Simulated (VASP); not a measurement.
# Tb2GeO (P4/mmm) in VASP: a series of runs

The runs below take Tb2GeO through single point, with PBE.

All numbers are computed with VASP 6.6.1; they aren't measurements. Logs are shortened: lines on timing, memory, paths and dates and some standing lists are left out, and cuts for length are marked.

**1. The cell of the first run**

Symmetry: P4/mmm, No. 123, tetragonal system. The conventional cell has a = 4.684 Å, b = 4.684 Å, c = 3.896 Å, α = 90.00°, β = 90.00°, γ = 90.00°. Within 3.1 Å of Tb (site symmetry mmm) lie 2 O at 2.34 Å and 4 Ge at 3.05 Å. Within 4.0 Å of Ge (site symmetry 4/mmm) lie 8 Tb at 3.05 Å and 8 O at 3.84 Å and 2 Ge at 3.90 Å. Within 3.1 Å of O (site symmetry 4/mmm) lie 4 Tb at 2.34 Å.

The cell was generated, and may not be a known phase.

**2. Single point, PBE**

Input file INCAR:

```
SYSTEM = Tb2GeO
  ALGO = Normal
  EDIFF = 1E-6
  ENCUT = 600
  GGA = PE
  GGA_COMPAT = .False.
  ISIF = 2
  ISMEAR = 0
  LASPH = .True.
  LCHARG = .False.
  LMAXMIX = 6
  LREAL = .False.
  LWAVE = .False.
  NBANDS = 27
  NELM = 200
  PREC = Accurate
  SIGMA = 0.1
```

Input file KPOINTS:

```
k-points
0
Gamma
  8 8 10
  0 0 0
```

Input file POSCAR:

```
Tb2GeO
1.0
    4.6837987031      0.0000000000      0.0000000000
    0.0000000000      4.6837987031      0.0000000000
    0.0000000000      0.0000000000      3.8964590146
Tb Ge O
2 1 1
Direct
    0.5000000000      0.0000000000      0.5000000000
    0.0000000000      0.5000000000      0.5000000000
    0.5000000000      0.5000000000      0.0000000000
    0.0000000000      0.0000000000      0.5000000000
```

Potentials or basis: VASP PAW PBE potentials, release 64 (Tb_3, Ge_d, O), 4f in core.

Run with:

```sh
$ cat potpaw_PBE.64/Tb_3/POTCAR potpaw_PBE.64/Ge_d/POTCAR potpaw_PBE.64/O/POTCAR > POTCAR
$ mpirun -np 1 vasp_std > vasp.out
```

OUTCAR:

```text
SYSTEM = Tb2GeO
   EDIFF = 1E-6
   ENCUT = 600
   GGA = PE
   ISIF = 2
   ISMEAR = 0
   LASPH = .True.
   LREAL = .False.
   NELM = 200
   PREC = Accurate

 ion  position               nearest neighbor table
   1  0.500  0.000  0.500-   4 2.34   4 2.34   3 3.05   3 3.05   3 3.05   3 3.05   2 3.31   2 3.31
                             2 3.31   2 3.31
   2  0.000  0.500  0.500-   4 2.34   4 2.34   3 3.05   3 3.05   3 3.05   3 3.05   1 3.31   1 3.31
                             1 3.31   1 3.31
   3  0.500  0.500  0.000-   1 3.05   2 3.05   1 3.05   2 3.05   1 3.05   1 3.05   2 3.05   2 3.05

   4  0.000  0.000  0.500-   1 2.34   2 2.34   2 2.34   1 2.34

  LATTYP: Found a simple tetragonal cell.
 ALAT       =     4.6837987031
 C/A-ratio  =     0.8319014675

  Lattice vectors:

 A1 = (   4.6837987031,   0.0000000000,   0.0000000000)
 A2 = (   0.0000000000,   4.6837987031,   0.0000000000)
 A3 = (   0.0000000000,   0.0000000000,   3.8964590146)

Analysis of symmetry for initial positions (statically):
=====================================================================
 Subroutine PRICEL returns:
 Original cell was already a primitive cell.

 Routine SETGRP: Setting up the symmetry group for a
 simple tetragonal supercell.

 Subroutine GETGRP returns: Found 16 space group operations
 (whereof 16 operations were pure point group operations)
 out of a pool of 16 trial point group operations.

The static configuration has the point symmetry D_4h.

Analysis of symmetry for dynamics (positions and initial velocities):
=====================================================================
 Subroutine PRICEL returns:
 Original cell was already a primitive cell.

 Routine SETGRP: Setting up the symmetry group for a
 simple tetragonal supercell.

 Subroutine GETGRP returns: Found 16 space group operations
 (whereof 16 operations were pure point group operations)
 out of a pool of 16 trial point group operations.

The dynamic configuration has the point symmetry D_4h.

 Subroutine INISYM returns: Found 16 space group operations
 (whereof 16 operations are pure point group operations),
 and found     1 'primitive' translations

----------------------------------------------------------------------------------------

                                     Primitive cell

  volume of cell :      85.4804

  direct lattice vectors                    reciprocal lattice vectors
     4.683798703  0.000000000  0.000000000     0.213501917  0.000000000  0.000000000
     0.000000000  4.683798703  0.000000000     0.000000000  0.213501917  0.000000000
     0.000000000  0.000000000  3.896459015     0.000000000  0.000000000  0.256643274

  length of vectors
     4.683798703  4.683798703  3.896459015     0.213501917  0.213501917  0.256643274

  position of ions in fractional coordinates (direct lattice)
     0.500000000  0.000000000  0.500000000
     0.000000000  0.500000000  0.500000000
     0.500000000  0.500000000  0.000000000
     0.000000000  0.000000000  0.500000000

  ion indices of the primitive-cell ions
   primitive index   ion index
                 1           1
                 2           2
                 3           3
                 4           4

----------------------------------------------------------------------------------------

 KPOINTS: k-points

Automatic generation of k-mesh.
 Grid dimensions read from file:
 generate k-points for:    8    8   10

 Generating k-lattice:

  Cartesian coordinates                     Fractional coordinates (reciprocal lattice)
     0.026687740  0.000000000  0.000000000     0.125000000  0.000000000  0.000000000
     0.000000000  0.026687740  0.000000000     0.000000000  0.125000000  0.000000000
     0.000000000  0.000000000  0.025664327     0.000000000  0.000000000  0.100000000

  Length of vectors
     0.026687740  0.026687740  0.025664327

  Shift w.r.t. Gamma in fractional coordinates (k-lattice)
     0.000000000  0.000000000  0.000000000

 Subroutine IBZKPT returns following result:
 ===========================================

 Found     90 irreducible k-points:

 Following reciprocal coordinates:
            Coordinates               Weight
  0.000000  0.000000  0.000000      1.000000
  0.125000  0.000000  0.000000      4.000000
  0.250000  0.000000  0.000000      4.000000
  0.375000  0.000000  0.000000      4.000000
  0.500000  0.000000  0.000000      2.000000
  0.125000  0.125000  0.000000      4.000000
[... 16 lines left out ...]
  0.375000  0.125000  0.100000     16.000000
  0.500000  0.125000  0.100000      8.000000
 [... further k-points ...]
   k-points           NKPTS =     90   k-points in BZ     NKDIM =     90   number of bands    NBANDS=     27
   number of dos      NEDOS =    301   number of ions     NIONS =      4
   total plane-waves  NPLWV =  51200
   dimension x,y,z NGX =    40 NGY =   40 NGZ =   32
   dimension x,y,z NGXF=    80 NGYF=   80 NGZF=   64
   ions per type =               2   1   1
   NGX,Y,Z   is equivalent  to a cutoff of  14.20, 14.20, 13.65 a.u.
   NGXF,Y,Z  is equivalent  to a cutoff of  28.40, 28.40, 27.31 a.u.
 SYSTEM =  Tb2GeO
   PREC   = accura    normal or accurate (medium, high low for compatibility)
   ISTART =      0    job   : 0-new  1-cont  2-samecut
   ICHARG =      2    charge: 1-file 2-atom 10-const
   ISPIN  =      1    spin polarized calculation?
   LNONCOLLINEAR =      F non collinear calculations
   LSORBIT =      F    spin-orbit coupling
   LASPH  =      T    aspherical Exc in radial PAW
   ENCUT  =  600.0 eV  44.10 Ry    6.64 a.u.   9.35  9.35  7.78*2*pi/ulx,y,z
   NELM   =    200;   NELMIN=  2; NELMDL= -5     # of ELM steps
   EDIFF  = 0.1E-05   stopping-criterion for ELM
   LREAL  =      F    real-space projection
   EDIFFG = 0.1E-04   stopping-criterion for IOM
   NSW    =      0    number of steps for IOM
   IBRION =     -1    ionic relax: 0-MD 1-quasi-New 2-CG
   NFREE  =      0    steps in history (QN), initial steepest desc. (CG)
   ISIF   =      2    stress and relaxation
   ISYM   =      2    0-nonsym 1-usesym 2-fastsym
   POTIM  = 0.5000    time-step for ionic-motion
   TEBEG  =    0.0;   TEEND  =   0.0 temperature during run
   PSTRESS=    0.0 pullay stress
   NELECT =      38.0000    total number of electrons
   NUPDOWN=      -1.0000    fix difference up-down
   EMIN   =  10.00;   EMAX   =-10.00  energy-range for DOS
   EFERMI =   0.00;   METHOD = LEGACY
   ISMEAR =     0;   SIGMA  =   0.10  broadening in eV -4-tet -1-fermi 0-gaus
   EFERMI_NEDOS =   21; number of points for ismear=-14 and -15
   IALGO  =     38    algorithm
   IMIX   =      4    mixing-type and parameters
     AMIX     =   0.40;   BMIX     =  1.00
     AMIX_MAG =   1.60;   BMIX_MAG =  1.00
  volume/ion in A,a.u.               =      21.37       144.21
  Fermi-wavevector in a.u.,A,eV,Ry     =   1.249436  2.361091 21.239907  1.561089
  Thomas-Fermi vector in A             =   2.383476
   LORBIT       =      0    0 simple, 1 ext, 2 COOP (PROOUT), +10 PAW based schemes
   GGA     = PE    functional components
   LHFCALC =     F    Hartree Fock is set to
   AEXX    =    0.0000 exact exchange contribution
   IVDW    =     0    specifies the selected vdW correction
   LEPSILON=     F    determine dielectric tensor
   LRPA    =     F    only Hartree local field effects (RPA)
 non-spin polarized calculation
 Gauss-broadening in eV      SIGMA  =   0.10
  energy-cutoff  :      600.00
  volume of cell :       85.48
 maximum number of plane-waves:      2878
 NGX is ok and might be reduce to    40

 number of electron      38.0000005 magnetization

 Free energy of the ion-electron system (eV)
  ---------------------------------------------------
  ext. energy  EPLUGINS =         0.00000000
  ---------------------------------------------------
  free energy    TOTEN  =       -25.83670432 eV

  energy without entropy =      -25.83448774  energy(sigma->0) =      -25.83559603

 E-fermi :   3.8286     XC(G=0): -10.3149

 val. band max:        3.8273514873   @ k =   0.0000   0.0000   0.4000
 cond. band min:       3.8619666883   @ k =   0.0000   0.0000   0.5000
 fundamental gap:      0.0346152010
 Fermi energy:         3.8285652331

 k-point     1 :       0.0000    0.0000    0.0000
  band No.  band energies     occupation
      1     -19.3270      2.00000
      2     -19.3270      2.00000
      3     -19.3227      2.00000
      4     -19.2912      2.00000
      5     -19.2784      2.00000
      6     -18.9855      2.00000
[... 19 lines left out ...]
     26       8.7448      0.00000
     27       8.7448      0.00000

 k-point     2 :       0.1250    0.0000    0.0000
  band No.  band energies     occupation
      1     -19.3314      2.00000
      2     -19.3270      2.00000
      3     -19.3243      2.00000
      4     -19.2942      2.00000
      5     -19.2792      2.00000
      6     -18.9849      2.00000
[... 19 lines left out ...]
     26       8.5936      0.00000
     27       9.0043      0.00000

 k-point     3 :       0.2500    0.0000    0.0000
  band No.  band energies     occupation
      1     -19.3419      2.00000
      2     -19.3290      2.00000
      3     -19.3269      2.00000
      4     -19.2993      2.00000
      5     -19.2810      2.00000
      6     -18.9847      2.00000
[... 19 lines left out ...]
     26       8.2701      0.00000
     27       9.2297      0.00000

 k-point     4 :       0.3750    0.0000    0.0000
  band No.  band energies     occupation
      1     -19.3520      2.00000
      2     -19.3339      2.00000
      3     -19.3269      2.00000
      4     -19.3018      2.00000
      5     -19.2825      2.00000
      6     -18.9867      2.00000
[... 19 lines left out ...]
     26       8.2285      0.00000
     27       8.8810      0.00000

 k-point     5 :       0.5000    0.0000    0.0000
  band No.  band energies     occupation
      1     -19.3561      2.00000
      2     -19.3356      2.00000
      3     -19.3269      2.00000
      4     -19.3024      2.00000
      5     -19.2830      2.00000
      6     -18.9888      2.00000
[... 19 lines left out ...]
     26       7.9658      0.00000
     27       8.4889      0.00000

 k-point     6 :       0.1250    0.1250    0.0000
  band No.  band energies     occupation
      1     -19.3317      2.00000
      2     -19.3311      2.00000
      3     -19.3260      2.00000
      4     -19.2964      2.00000
      5     -19.2809      2.00000
      6     -19.0498      2.00000
[... 444 lines left out ...]
      1     -19.3432      2.00000
      2     -19.3401      2.00000
      3     -19.3234      2.00000
      4     -19.2967      2.00000
      5     -19.2804      2.00000
      6     -19.0393      2.00000
[... 19 lines left out ...]
     26       8.6431      0.00000
     27       9.0775      0.00000

 k-point    22 :       0.2500    0.1250    0.1000
  band No.  band energies     occupation
      1     -19.3503      2.00000
      2     -19.3402      2.00000
      3     -19.3267      2.00000
      4     -19.2996      2.00000
      5     -19.2842      2.00000
      6     -19.0938      2.00000
[... 19 lines left out ...]
     26       8.7794      0.00000
     27       9.4060      0.00000

 k-point    23 :       0.3750    0.1250    0.1000
  band No.  band energies     occupation
      1     -19.3542      2.00000
      2     -19.3396      2.00000
      3     -19.3317      2.00000
      4     -19.3024      2.00000
      5     -19.2895      2.00000
      6     -19.1285      2.00000
[... 19 lines left out ...]
     26       8.8322      0.00000
     27       9.1012      0.00000

 k-point    24 :       0.5000    0.1250    0.1000
  band No.  band energies     occupation
      1     -19.3545      2.00000
      2     -19.3393      2.00000
      3     -19.3339      2.00000
      4     -19.3032      2.00000
      5     -19.2930      2.00000
      6     -19.1417      2.00000
[... 19 lines left out ...]
     26       8.3439      0.00000
     27       9.1756      0.00000

 [... further k-points ...]

------------------------ aborting loop because EDIFF is reached ----------------------------------------

  FORCE on cell =-STRESS in cart. coord.  units (eV):
  Direction    XX          YY          ZZ          XY          YZ          ZX
  --------------------------------------------------------------------------------------
  -------------------------------------------------------------------------------------
  Total        0.2814926      0.2814926      0.1136623      0.0000000      0.0000000      0.0000000
  in kB        5.2760764      5.2760764      2.1303963      0.0000000      0.0000000      0.0000000
  external PRESSURE =       4.2275163 kB  Pullay stress =       0.0000000 kB

 VOLUME and BASIS-vectors are now :
 -----------------------------------------------------------------------------
  energy-cutoff  :      600.00
  volume of cell :       85.48
      direct lattice vectors                 reciprocal lattice vectors
     4.683798703  0.000000000  0.000000000     0.213501917  0.000000000  0.000000000
     0.000000000  4.683798703  0.000000000     0.000000000  0.213501917  0.000000000
     0.000000000  0.000000000  3.896459015     0.000000000  0.000000000  0.256643274

 POSITION                                       TOTAL-FORCE (eV/Angst)
 -----------------------------------------------------------------------------------
      2.34190      0.00000      1.94823         0.000000      0.000000      0.000000
      0.00000      2.34190      1.94823         0.000000      0.000000      0.000000
      2.34190      2.34190      0.00000         0.000000      0.000000      0.000000
      0.00000      0.00000      1.94823         0.000000      0.000000      0.000000
 -----------------------------------------------------------------------------------
    total drift:                               -0.000000     -0.000000     -0.000000

  FREE ENERGIE OF THE ION-ELECTRON SYSTEM (eV)
  ---------------------------------------------------
  free  energy   TOTEN  =       -25.8367043183 eV

  energy  without entropy=      -25.8344877381  energy(sigma->0) =      -25.83559603
```

Run time: 1.9 min. Hardware: 1 thread of Intel Xeon 6975P-C (Granite Rapids), shared host; peak memory 0.4 GiB.

Results:

* Free energy: -25.8367 eV
* Pressure: 0.4 GPa
* Band gap on the k mesh: zero (bands 19 and 20 overlap by 0.69 eV)

Caveat: spin-orbit coupling is left out, which moves the levels of the heavy elements; the 4f electrons are frozen in the core, so they carry no moment and show no levels; the run has no spin polarisation.

(Part 1 of 2 ends here.)

The gap in the log of VASP goes by the Fermi energy; the results here count the filled bands.